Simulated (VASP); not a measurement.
SiO2: single point with PBE+D3(BJ)

SiO2:

```
Si O
1.0
     0.00000    0.00000    5.32657
     0.00000    8.62986    0.00000
    -7.30854   -4.31493   -2.66328
Si O
6 12
Direct
  0.10217 0.33365 0.67782
  0.74566 0.99300 0.99007
  0.43646 0.65445 0.33366
  0.59491 0.32865 0.64923
  0.25796 0.01908 0.99215
  0.92929 0.67043 0.34789
  0.72633 0.63426 0.45969
  0.38351 0.30133 0.74815
  0.04376 0.92863 0.07941
  0.78680 0.20601 0.56715
  0.44837 0.86246 0.91594
  0.11834 0.52467 0.19783
  0.18543 0.81147 0.47329
  0.86735 0.45282 0.77812
  0.51305 0.15353 0.09471
  0.28997 0.40200 0.56682
  0.92283 0.01694 0.88495
  0.59759 0.70715 0.25005
```

This cell differs from its parent crystal: dynamics (nvt nose hoover) at 2600 K, volume x 1.1, from the last frame before.

```
Program                : VASP 6.6.1
Task                   : single point
Functional             : PBE
Dispersion             : D3(BJ)
Potentials or basis    : VASP PAW PBE potentials, release 64 (Si, O)
Cutoff                 : 520 eV
k mesh                 : 2 × 2 × 2, shifted
Occupations            : fermi-dirac, width 0.2241 eV
Spin                   : no spin polarisation
Dipole correction      : no
Further INCAR settings : LREAL = Auto; ALGO = Normal; EDIFF = 1e-06; NBANDS = 63; ISYM = -1
```

```
Pressure                   : -1.2 GPa
Largest force              : 10.289 eV/Å
Band gap on the k mesh     : 2.67 eV
Dispersion energy per atom : -0.088 eV
```

Forces in eV/Å, atoms in the order of the input:
```
Si   2.746  4.289 -4.167
Si  -1.930 -2.861 -0.832
Si  -2.570 -3.242 -6.861
Si   0.218  2.268 -6.698
Si   1.835 -6.114 -6.747
Si   2.128 -1.694 -2.918
O   -0.808 -1.976  0.692
O   -4.359 -6.122  2.921
O   -1.876  0.472 -0.311
O    7.398 -6.091  3.746
O    2.245 -1.294  0.915
O   -1.753  0.170 -0.583
O   -1.832  1.314  3.662
O   -7.159  5.441  4.082
O   -3.605  5.007  4.908
O    1.318  0.332  0.066
O    3.240  4.845  2.076
O    4.764  5.257  6.046
```

Stress tensor (GPa, compression positive):
```
 11.08  -0.96  -2.57
 -0.96  10.12   4.33
 -2.57   4.33 -24.94
```

Levels at points of the mesh, in eV from the valence-band top:
```tsv
k point	band 45	band 46	band 47	band 48	band 49	band 50	band 51	band 52
(0.25, 0.25, 0.25)	-0.96	-0.43	-0.19	-0.01	3.01	3.10	3.38	5.02
```

Wall time 120 s on 1 thread of Intel(R) Xeon(R) Platinum 8559C (Emerald Rapids), on a shared host, peak memory 0.39 GiB.

Caveat: the stress differs along the axes, from -25 to 11 GPa; the atoms stand as in a frame of molecular dynamics; a shifted mesh leaves out Γ, where band edges can lie; forces of over 1 eV/Å act on the atoms, so gaps and moduli don't describe the material at rest. A k mesh can miss the band edges.
